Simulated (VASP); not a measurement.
# AgPdO2 (Pmmm) in VASP: notebook

AgPdO2 is run at these levels: LDA; tasks: single point.

All numbers are computed with VASP 6.6.1; they aren't measurements. Logs are shortened: lines on timing, memory, paths and dates and some standing lists are left out, and cuts for length are marked.

## 1. The cell of the first run

It takes space group Pmmm (No. 47, orthorhombic). The conventional cell has a = 3.005 Å, b = 3.347 Å, c = 5.423 Å, α = 90.00°, β = 90.00°, γ = 90.00°. Within 3.1 Å of Ag (site symmetry mmm) lie 4 O at 2.17 Å and 2 Ag at 3.00 Å. Pd (site symmetry mmm) has 4 O at 2.01 Å within 2.7 Å. O (site symmetry mm2) has 2 Pd at 2.01 Å and 2 Ag at 2.17 Å and 2 O at 2.67 to 2.75 Å within 2.8 Å.

## 2. Single point, LDA

INCAR reads:

```
PREC = Accurate
ENCUT = 520
EDIFF = 1E-6
ISMEAR = -1
SIGMA = 0.1
LREAL = F
LASPH = T
NELM = 100
ALGO = Normal
ISIF = 2
LWAVE = F
LCHARG = T
GGA = CA
LELF = T
LVHAR = T
NBANDS = 24
```

KPOINTS reads:

```
Automatic mesh
0
Gamma
  3 3 2
```

POSCAR reads:

```
AgPdO2
1.0
    3.0045100000      0.0000000000      0.0000000000
    0.0000000000      3.3471710000      0.0000000000
    0.0000000000      0.0000000000      5.4231400000
Ag Pd O
1 1 2
Direct
    0.5000000000      0.5000000000      0.5000000000
    0.0000000000      0.0000000000      0.0000000000
    0.5000000000      0.0000000000      0.2460430000
    0.5000000000      0.0000000000      0.7539570000
```

Potentials or basis: VASP PAW LDA potentials, release 64 (Ag, Pd, O).

The run is started by

```
$ cat potpaw_LDA.64/Ag/POTCAR potpaw_LDA.64/Pd/POTCAR potpaw_LDA.64/O/POTCAR > POTCAR
$ mpirun -np 1 vasp_std > vasp.out
```

OUTCAR:

```text
PREC = Accurate
   ENCUT = 520
   EDIFF = 1E-6
   ISMEAR = -1
   LREAL = F
   LASPH = T
   NELM = 100
   ISIF = 2
   GGA = CA

 ion  position               nearest neighbor table
   1  0.500  0.500  0.500-   3 2.17   4 2.17   3 2.17   4 2.17   2 3.52   2 3.52   2 3.52   2 3.52
                             2 3.52   2 3.52   2 3.52   2 3.52
   2  0.000  0.000  0.000-   3 2.01   4 2.01   3 2.01   4 2.01   1 3.52   1 3.52   1 3.52   1 3.52
                             1 3.52   1 3.52   1 3.52   1 3.52
   3  0.500  0.000  0.246-   2 2.01   2 2.01   1 2.17   1 2.17
   4  0.500  0.000  0.754-   2 2.01   2 2.01   1 2.17   1 2.17

  LATTYP: Found a simple orthorhombic cell.
 ALAT       =     3.0045100000
 B/A-ratio  =     1.1140488799
 C/A-ratio  =     1.8049998169

  Lattice vectors:

 A1 = (   3.0045100000,   0.0000000000,   0.0000000000)
 A2 = (   0.0000000000,   3.3471710000,   0.0000000000)
 A3 = (   0.0000000000,   0.0000000000,   5.4231400000)

Analysis of symmetry for initial positions (statically):
=====================================================================
 Subroutine PRICEL returns:
 Original cell was already a primitive cell.

 Routine SETGRP: Setting up the symmetry group for a
 simple orthorhombic supercell.

 Subroutine GETGRP returns: Found  8 space group operations
 (whereof  8 operations were pure point group operations)
 out of a pool of  8 trial point group operations.

The static configuration has the point symmetry D_2h.

Analysis of symmetry for dynamics (positions and initial velocities):
=====================================================================
 Subroutine PRICEL returns:
 Original cell was already a primitive cell.

 Routine SETGRP: Setting up the symmetry group for a
 simple orthorhombic supercell.

 Subroutine GETGRP returns: Found  8 space group operations
 (whereof  8 operations were pure point group operations)
 out of a pool of  8 trial point group operations.

The dynamic configuration has the point symmetry D_2h.

 Subroutine INISYM returns: Found  8 space group operations
 (whereof  8 operations are pure point group operations),
 and found     1 'primitive' translations

----------------------------------------------------------------------------------------

                                     Primitive cell

  volume of cell :      54.5384

  direct lattice vectors                    reciprocal lattice vectors
     3.004510000  0.000000000  0.000000000     0.332832974  0.000000000  0.000000000
     0.000000000  3.347171000  0.000000000     0.000000000  0.298759759  0.000000000
     0.000000000  0.000000000  5.423140000     0.000000000  0.000000000  0.184395018

  length of vectors
     3.004510000  3.347171000  5.423140000     0.332832974  0.298759759  0.184395018

  position of ions in fractional coordinates (direct lattice)
     0.500000000  0.500000000  0.500000000
     0.000000000  0.000000000  0.000000000
     0.500000000  0.000000000  0.246043000
     0.500000000  0.000000000  0.753957000

  ion indices of the primitive-cell ions
   primitive index   ion index
                 1           1
                 2           2
                 3           3
                 4           4

----------------------------------------------------------------------------------------

 KPOINTS: Automatic mesh

Automatic generation of k-mesh.
 Grid dimensions read from file:
 generate k-points for:    3    3    2

 Generating k-lattice:

  Cartesian coordinates                     Fractional coordinates (reciprocal lattice)
     0.110944325  0.000000000  0.000000000     0.333333333  0.000000000  0.000000000
     0.000000000  0.099586586  0.000000000     0.000000000  0.333333333  0.000000000
     0.000000000  0.000000000  0.092197509     0.000000000  0.000000000  0.500000000

  Length of vectors
     0.110944325  0.099586586  0.092197509

  Shift w.r.t. Gamma in fractional coordinates (k-lattice)
     0.000000000  0.000000000  0.000000000

 Subroutine IBZKPT returns following result:
 ===========================================

 Found      8 irreducible k-points:

 Following reciprocal coordinates:
            Coordinates               Weight
  0.000000  0.000000  0.000000      1.000000
  0.333333  0.000000  0.000000      2.000000
  0.000000  0.333333  0.000000      2.000000
  0.333333  0.333333  0.000000      4.000000
  0.000000  0.000000  0.500000      1.000000
  0.333333  0.000000  0.500000      2.000000
  0.000000  0.333333  0.500000      2.000000
  0.333333  0.333333  0.500000      4.000000
   k-points           NKPTS =      8   k-points in BZ     NKDIM =      8   number of bands    NBANDS=     24
   number of dos      NEDOS =    301   number of ions     NIONS =      4
   total plane-waves  NPLWV =  26880
   dimension x,y,z NGX =    24 NGY =   28 NGZ =   40
   dimension x,y,z NGXF=    48 NGYF=   56 NGZF=   80
   ions per type =               1   1   2
   NGX,Y,Z   is equivalent  to a cutoff of  13.28, 13.91, 12.26 a.u.
   NGXF,Y,Z  is equivalent  to a cutoff of  26.56, 27.81, 24.52 a.u.
 SYSTEM =  unknown system
   PREC   = accura    normal or accurate (medium, high low for compatibility)
   ISTART =      0    job   : 0-new  1-cont  2-samecut
   ICHARG =      2    charge: 1-file 2-atom 10-const
   ISPIN  =      1    spin polarized calculation?
   LNONCOLLINEAR =      F non collinear calculations
   LSORBIT =      F    spin-orbit coupling
   LASPH  =      T    aspherical Exc in radial PAW
   ENCUT  =  520.0 eV  38.22 Ry    6.18 a.u.   5.59  6.22 10.08*2*pi/ulx,y,z
   NELM   =    100;   NELMIN=  2; NELMDL= -5     # of ELM steps
   EDIFF  = 0.1E-05   stopping-criterion for ELM
   LREAL  =      F    real-space projection
   EDIFFG = 0.1E-04   stopping-criterion for IOM
   NSW    =      0    number of steps for IOM
   IBRION =     -1    ionic relax: 0-MD 1-quasi-New 2-CG
   NFREE  =      0    steps in history (QN), initial steepest desc. (CG)
   ISIF   =      2    stress and relaxation
   ISYM   =      2    0-nonsym 1-usesym 2-fastsym
   POTIM  = 0.5000    time-step for ionic-motion
   TEBEG  =    0.0;   TEEND  =   0.0 temperature during run
   PSTRESS=    0.0 pullay stress
   NELECT =      33.0000    total number of electrons
   NUPDOWN=      -1.0000    fix difference up-down
   EMIN   =  10.00;   EMAX   =-10.00  energy-range for DOS
   EFERMI =   0.00;   METHOD = LEGACY
   ISMEAR =    -1;   SIGMA  =   0.10  broadening in eV -4-tet -1-fermi 0-gaus
   EFERMI_NEDOS =   21; number of points for ismear=-14 and -15
   IALGO  =     38    algorithm
   IMIX   =      4    mixing-type and parameters
     AMIX     =   0.40;   BMIX     =  1.00
     AMIX_MAG =   1.60;   BMIX_MAG =  1.00
  volume/ion in A,a.u.               =      13.63        92.01
  Fermi-wavevector in a.u.,A,eV,Ry     =   1.384667  2.616641 26.086488  1.917303
  Thomas-Fermi vector in A             =   2.509150
   LORBIT       =      0    0 simple, 1 ext, 2 COOP (PROOUT), +10 PAW based schemes
   GGA     = CA    functional components
   LHFCALC =     F    Hartree Fock is set to
   AEXX    =    0.0000 exact exchange contribution
   IVDW    =     0    specifies the selected vdW correction
   LEPSILON=     F    determine dielectric tensor
   LRPA    =     F    only Hartree local field effects (RPA)
 non-spin polarized calculation
  energy-cutoff  :      520.00
  volume of cell :       54.54
 maximum number of plane-waves:      1496
 NGX is ok and might be reduce to    24

 number of electron      32.9999994 magnetization

 Free energy of the ion-electron system (eV)
  ---------------------------------------------------
  ext. energy  EPLUGINS =         0.00000000
  ---------------------------------------------------
  free energy    TOTEN  =       -23.01645552 eV

  energy without entropy =      -22.96287311  energy(sigma->0) =      -22.98966431

 E-fermi :   5.2209     XC(G=0): -11.7239

 val. band max:        5.2190118592   @ k =   0.3333   0.3333   0.5000
 cond. band min:       5.4111104891   @ k =   0.0000   0.3333   0.0000
 fundamental gap:      0.1920986299
 Fermi energy:         5.2209260619

 k-point     1 :       0.0000    0.0000    0.0000
  band No.  band energies     occupation
      1     -13.7816      2.00000
      2     -12.6131      2.00000
      3      -2.7443      2.00000
      4      -1.1530      2.00000
      5      -1.0393      2.00000
      6       0.4738      2.00000
[... 16 lines left out ...]
     23      18.4798      0.00000
     24      18.9344      0.00000

 k-point     2 :       0.3333    0.0000    0.0000
  band No.  band energies     occupation
      1     -13.2713      2.00000
      2     -12.8274      2.00000
      3      -1.7169      2.00000
      4      -0.8045      2.00000
      5      -0.7456      2.00000
      6      -0.7343      2.00000
[... 16 lines left out ...]
     23      17.0812      0.00000
     24      18.3624      0.00000

 k-point     3 :       0.0000    0.3333    0.0000
  band No.  band energies     occupation
      1     -13.5582      2.00000
      2     -12.6708      2.00000
      3      -2.1173      2.00000
      4      -1.0203      2.00000
      5      -0.6380      2.00000
      6      -0.5869      2.00000
[... 16 lines left out ...]
     23      17.0932      0.00000
     24      18.1507      0.00000

 k-point     4 :       0.3333    0.3333    0.0000
  band No.  band energies     occupation
      1     -13.0535      2.00000
      2     -12.8822      2.00000
      3      -1.0359      2.00000
      4      -0.9736      2.00000
      5      -0.9597      2.00000
      6      -0.7217      2.00000
[... 16 lines left out ...]
     23      15.5335      0.00000
     24      16.9487      0.00000

 k-point     5 :       0.0000    0.0000    0.5000
  band No.  band energies     occupation
      1     -13.4005      2.00000
      2     -13.0907      2.00000
      3      -1.1135      2.00000
      4      -1.0890      2.00000
      5      -0.8862      2.00000
      6      -0.8362      2.00000
[... 16 lines left out ...]
     23      18.0306      0.00000
     24      18.4007      0.00000

 k-point     6 :       0.3333    0.0000    0.5000
  band No.  band energies     occupation
      1     -13.2250      2.00000
      2     -12.8808      2.00000
      3      -1.7975      2.00000
      4      -0.9748      2.00000
      5      -0.8885      2.00000
      6       0.1930      2.00000
[... 16 lines left out ...]
     23      17.2071      0.00000
     24      18.3642      0.00000

 k-point     7 :       0.0000    0.3333    0.5000
  band No.  band energies     occupation
      1     -13.4122      2.00000
      2     -12.8538      2.00000
      3      -1.7636      2.00000
      4      -1.1628      2.00000
      5      -0.8155      2.00000
      6       0.1037      2.00000
[... 16 lines left out ...]
     23      16.2270      0.00000
     24      18.2940      0.00000

 k-point     8 :       0.3333    0.3333    0.5000
  band No.  band energies     occupation
      1     -13.0209      2.00000
      2     -12.9163      2.00000
      3      -1.3559      2.00000
      4      -0.9901      2.00000
      5      -0.4101      2.00000
      6      -0.1885      2.00000
[... 16 lines left out ...]
     23      16.1655      0.00000
     24      16.6669      0.00000

------------------------ aborting loop because EDIFF is reached ----------------------------------------

  FORCE on cell =-STRESS in cart. coord.  units (eV):
  Direction    XX          YY          ZZ          XY          YZ          ZX
  --------------------------------------------------------------------------------------
  -------------------------------------------------------------------------------------
  Total       -3.1501465     -2.5779253     -3.1485642      0.0000000      0.0000000      0.0000000
  in kB      -92.5420168    -75.7318467    -92.4955337      0.0000000      0.0000000      0.0000000
  external PRESSURE =     -86.9231324 kB  Pullay stress =       0.0000000 kB

 VOLUME and BASIS-vectors are now :
 -----------------------------------------------------------------------------
  energy-cutoff  :      520.00
  volume of cell :       54.54
      direct lattice vectors                 reciprocal lattice vectors
     3.004510000  0.000000000  0.000000000     0.332832974  0.000000000  0.000000000
     0.000000000  3.347171000  0.000000000     0.000000000  0.298759759  0.000000000
     0.000000000  0.000000000  5.423140000     0.000000000  0.000000000  0.184395018

 POSITION                                       TOTAL-FORCE (eV/Angst)
 -----------------------------------------------------------------------------------
      1.50225      1.67359      2.71157         0.000000      0.000000      0.000000
      0.00000      0.00000      0.00000         0.000000      0.000000      0.000000
      1.50225      0.00000      1.33433         0.000000      0.000000     -0.021424
      1.50225      0.00000      4.08881         0.000000      0.000000      0.021424
 -----------------------------------------------------------------------------------
    total drift:                                0.000000      0.000000     -0.000000

  FREE ENERGIE OF THE ION-ELECTRON SYSTEM (eV)
  ---------------------------------------------------
  free  energy   TOTEN  =       -23.0164555185 eV

  energy  without entropy=      -22.9628731111  energy(sigma->0) =      -22.98966431
```

Run time: 4.6 s. Hardware: 1 thread of Intel Xeon 6975P-C (Granite Rapids), shared host; peak memory 0.15 GiB.

Results:

```
Free energy            : -23.0165 eV
Pressure               : -8.7 GPa
Largest force          : 0.021 eV/Å
Band gap on the k mesh : zero (an odd number of electrons rules out a gap without spin polarisation)
```

Forces in eV/Å, atoms in the order of the input:
```
Ag   0.000  0.000  0.000
Pd   0.000  0.000  0.000
O    0.000  0.000 -0.021
O    0.000  0.000  0.021
```

Stress tensor (GPa, compression positive):
```
-9.25  0.00  0.00
 0.00 -7.57  0.00
 0.00  0.00 -9.25
```

Caveat: the k points lie up to 0.70 Å⁻¹ apart, too coarse for converged energies and pressures of a metal; an odd number of electrons without spin polarisation forces a metal; a magnetic or distorted state may lie lower.

## 3. Single point, LDA

INCAR reads:

```
SYSTEM = AgPdO2
  ALGO = Normal
  EDIFF = 1E-6
  ENCUT = 520
  ISIF = 2
  ISMEAR = -1
  LASPH = .True.
  LCHARG = .False.
  LREAL = .False.
  LWAVE = .False.
  NBANDS = 24
  NELM = 100
  PREC = Accurate
  SIGMA = 0.1
```

KPOINTS reads:

```
k-points
0
Gamma
  4 4 2
  0 0 0
```

POSCAR is that of step 2.

Potentials or basis: VASP PAW LDA potentials, release 64 (Ag, Pd, O).

The run is started by

```
$ cat potpaw_LDA.64/Ag/POTCAR potpaw_LDA.64/Pd/POTCAR potpaw_LDA.64/O/POTCAR > POTCAR
$ mpirun -np 1 vasp_std > vasp.out
```

Run time: 8.1 s. Hardware: 1 thread of Intel Xeon 6975P-C (Granite Rapids), shared host; peak memory 0.16 GiB.

It converged, with:

```
Free energy            : -22.9991 eV
Pressure               : -7.8 GPa
Largest force          : 0.246 eV/Å
Band gap on the k mesh : zero (an odd number of electrons rules out a gap without spin polarisation)
```

Forces in eV/Å, atoms in the order of the input:
```
Ag   0.000  0.000  0.000
Pd   0.000  0.000  0.000
O    0.000  0.000 -0.246
O    0.000  0.000  0.246
```

Stress tensor (GPa, compression positive):
```
-7.79  0.00  0.00
 0.00 -7.07  0.00
 0.00  0.00 -8.63
```

Levels at points of the mesh, in eV from the Fermi level:
```csv
k point,band 14,band 15,band 16,band 17,band 18,band 19
"(0.00, 0.00, 0.00)",-2.23,-1.73,-1.24,0.99,1.40,2.29
"(0.50, 0.00, 0.00)",-1.72,-1.36,-0.69,0.20,1.85,3.99
"(0.00, 0.50, 0.00)",-1.95,-0.78,-0.44,-0.30,2.15,4.39
"(0.50, 0.50, 0.00)",-1.68,-1.68,-0.59,-0.05,2.22,2.57
"(0.00, 0.00, 0.50)",-1.74,-1.58,-0.61,-0.16,1.90,2.91
"(0.50, 0.00, 0.50)",-2.08,-1.98,-1.23,1.10,1.45,3.84
"(0.00, 0.50, 0.50)",-2.00,-1.33,-1.17,0.35,2.27,4.31
"(0.50, 0.50, 0.50)",-1.54,-0.94,-0.92,-0.16,1.28,4.23
```

Caveat: the k points lie up to 0.58 Å⁻¹ apart, too coarse for converged energies and pressures of a metal; an odd number of electrons without spin polarisation forces a metal; a magnetic or distorted state may lie lower.

The gap in the log of VASP goes by the Fermi energy; the results here count the filled bands.